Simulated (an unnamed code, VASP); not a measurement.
## Two plane-wave programs on Be7S

Contents of INCAR:

```
  ALGO = Normal
  EDIFF = 1E-7
  EDIFFG = -0.08
  ENCUT = 600
  GGA = PE
  GGA_COMPAT = False
  IBRION = 2
  ISIF = 3
  ISMEAR = 0
  LASPH = True
  LCHARG = False
  LREAL = False
  LWAVE = False
  NELM = 120
  NELMIN = 4
  NSW = 36
  PREC = Accurate
  SIGMA = 0.2
```

KPOINTS

```
k-points
0
Gamma
  4 4 4
```

Contents of POSCAR:

```
Be7S
1.0
    4.2527078600      0.0000000000      0.0000000000
    0.0000000000      4.2527078600      0.0000000000
    0.0000000000      0.0000000000      4.2527078600
Be S
7 1
Direct
    0.1743660500      0.5000000000      0.5000000000
    0.8256339500      0.5000000000      0.5000000000
    0.5000000000      0.1743660500      0.5000000000
    0.5000000000      0.8256339500      0.5000000000
    0.5000000000      0.5000000000      0.1743660500
    0.5000000000      0.5000000000      0.8256339500
    0.5000000000      0.5000000000      0.5000000000
    0.0000000000      0.0000000000      0.0000000000
```

Input for the unnamed code:

```yaml
crystal:
  lattice:
    - [4.25270786, 0.0, 0.0]
    - [0.0, 4.25270786, 0.0]
    - [0.0, 0.0, 4.25270786]
  atoms:
    - { symbol: Be, position: [0.17436605, 0.5, 0.5] }
    - { symbol: Be, position: [0.82563395, 0.5, 0.5] }
    - { symbol: Be, position: [0.5, 0.17436605, 0.5] }
    - { symbol: Be, position: [0.5, 0.82563395, 0.5] }
    - { symbol: Be, position: [0.5, 0.5, 0.17436605] }
    - { symbol: Be, position: [0.5, 0.5, 0.82563395] }
    - { symbol: Be, position: [0.5, 0.5, 0.5] }
    - { symbol: S, position: [0.0, 0.0, 0.0] }
basis:
  ecutwfc: 420
kpoints:
  mp_grid: { grid: [4, 4, 4] }
hamiltonian:
  xc: pbe
scf:
  occupations: { method: gaussian, width: 0.2 }
  lower_state_search: "off"
output:
  forces: true
  stress: true
  eigenvalues: true
relax:
  adjacent_minimum: "off"
  f_tol: 0.08
  max_steps: 16
  cell: { stress_tol: 0.8 }
```

Alike in both runs: task relaxation of cell and atoms; functional PBE; k mesh 4 × 4 × 4; occupations gaussian, width 0.2 eV; no spin polarisation.

|  | VASP | unnamed code |
| --- | --- | --- |
| version | VASP 6.6.1 | unnamed code |
| potentials or method | VASP PAW PBE potentials, release 64 (Be, S) | scalar-relativistic, plane waves, PAW |
| plane-wave cutoff (eV) | 600 | 420 |
| valence electrons in the cell | 20 | 20 |

The unnamed code gave:

```
gap on the k mesh at the Fermi level, each at its own relaxed structure (eV)  : none
relaxed volume (Å³/atom)                                                      : 24.37
relaxed length of the cell vector where the two differ most in proportion (Å) : 5.798
```

Task: What did VASP give for the same quantities?

Result: gap on the k mesh at the Fermi level, each at its own relaxed structure (eV): none; relaxed volume (Å³/atom): 24.73; relaxed length of the cell vector where the two differ most in proportion (Å): 5.827.

A gap of «none» marks a metal or a gap that the smearing closes.

The k mesh is coarse, so the values compare programs but aren't converged. Noted on VASP's run: the volume moved by over 15 %.

Time and hardware:

|  | unnamed code | VASP |
| --- | --- | --- |
| wall time | 15 s | not given |
| run on | 1 thread | 1 core |
| processor | AMD EPYC 7R43 (Zen 3) | Intel Xeon 8259CL |
| launch command | `dft run input.yaml --threads 1 --pin off --max-ram 2560MiB --backend cpu --events-out ev --progress --plain --runs-dir out` | `mpirun -np 1 vasp_std > vasp.out` |

Each time is that of a single run on a host shared with other jobs, which can slow it. The unnamed code's time covers its whole relaxation, of 11 steps. The unnamed code was a development build.
